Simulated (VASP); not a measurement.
Input of a VASP 6.6.1 run:

The input INCAR:

```
PREC = Accurate
ENCUT = 520
EDIFF = 1E-6
ISMEAR = -1
SIGMA = 0.1
LREAL = False
LASPH = True
NELM = 60
ALGO = Normal
ISIF = 2
LWAVE = False
LCHARG = True
GGA = PE
LELF = True
LVHAR = True
NBANDS = 17
```

KPOINTS

```
regular mesh
0
Gamma
  16 16 9
```

The input POSCAR:

```
Ni
1.0
    2.4824367571      0.0000000000      0.0000000000
   -1.2412183786      2.1498532949      0.0000000000
    0.0000000000      0.0000000000      4.0826416205
Ni
2
Direct
    0.3333333333      0.6666666667      0.2500000000
    0.6666666667      0.3333333333      0.7500000000
```

Potentials or basis: VASP PAW PBE potentials, release 64 (Ni).

Command:

```sh
$ cat potpaw_PBE.64/Ni/POTCAR > POTCAR
$ mpirun -np 1 vasp_std > vasp.out
```

Q: Estimate the band gap on the k mesh.

A: Zero (band 10 reaches 9.30 eV, above the bottom of band 11 at 8.81 eV).

Q: Estimate the pressure.

A: 0.0 GPa.

Stress tensor (GPa, compression positive):
```
 0.07  0.00  0.00
 0.00  0.07  0.00
 0.00  0.00 -0.06
```

Caveat: the run has no spin polarisation. Spin polarisation is off, so any magnetic state and its effect on volume and gap are missing.

The PBE single point behind this (2 atoms in its input) took 18 s of wall time on one MPI rank of Intel Xeon 6975P-C (Granite Rapids). The host was shared, so the time is rough.
